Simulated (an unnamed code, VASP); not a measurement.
Ca2S in VASP and in the unnamed code

```
CELL_PARAMETERS angstrom
0.00000 4.27538 4.27538
4.27538 0.00000 4.27538
4.27538 4.27538 0.00000
ATOMIC_POSITIONS crystal
Ca 0.62500 0.62500 0.62500
Ca 0.12500 0.62500 0.62500
Ca 0.62500 0.62500 0.12500
Ca 0.62500 0.12500 0.62500
S 0.00000 0.00000 0.00000
S 0.25000 0.25000 0.25000
```

Alike in both runs: task relaxation of cell and atoms; functional PBE; k mesh 8 × 8 × 8; occupations gaussian, width 0.1 eV; no spin polarisation.

|  | VASP | unnamed code |
| --- | --- | --- |
| version | VASP 6.6.1 | unnamed code |
| potentials or method | VASP PAW PBE potentials, release 64 (Ca_sv, S) | scalar-relativistic, plane waves, PAW |
| plane-wave cutoff (eV) | 600 | 420 |
| valence electrons in the cell | 52 | 52 |

The unnamed code gave:

* gap on the k mesh at the Fermi level, each at its own relaxed structure (eV): none
* relaxed volume (Å³/atom): 30.94
* relaxed length of the cell vector where the two differ most in proportion (Å): 6.403

Question: Which values does VASP return?

Answer: gap on the k mesh at the Fermi level, each at its own relaxed structure (eV): none; relaxed volume (Å³/atom): 30.97; relaxed length of the cell vector where the two differ most in proportion (Å): 6.405.

A gap of «none» marks a metal or a gap that the smearing closes.

Noted on VASP's run: the volume moved by over 15 %.

Run times:

|  | VASP | unnamed code |
| --- | --- | --- |
| wall time | not given | 30 s |
| run on | 1 core | 1 thread |
| processor | Intel Xeon 6975P-C (Granite Rapids) | Intel Xeon Platinum 8375C (Ice Lake) |
| launch command | `mpirun -np 1 vasp_std > vasp.out` | `dft run input.yaml --threads 1 --pin off --max-ram 2560MiB --backend cpu --events-out ev --progress --plain --runs-dir out` |

Each run was timed once on a shared host, so it is rough. The unnamed code's time covers its whole relaxation, of 5 steps. The unnamed code was a development build.
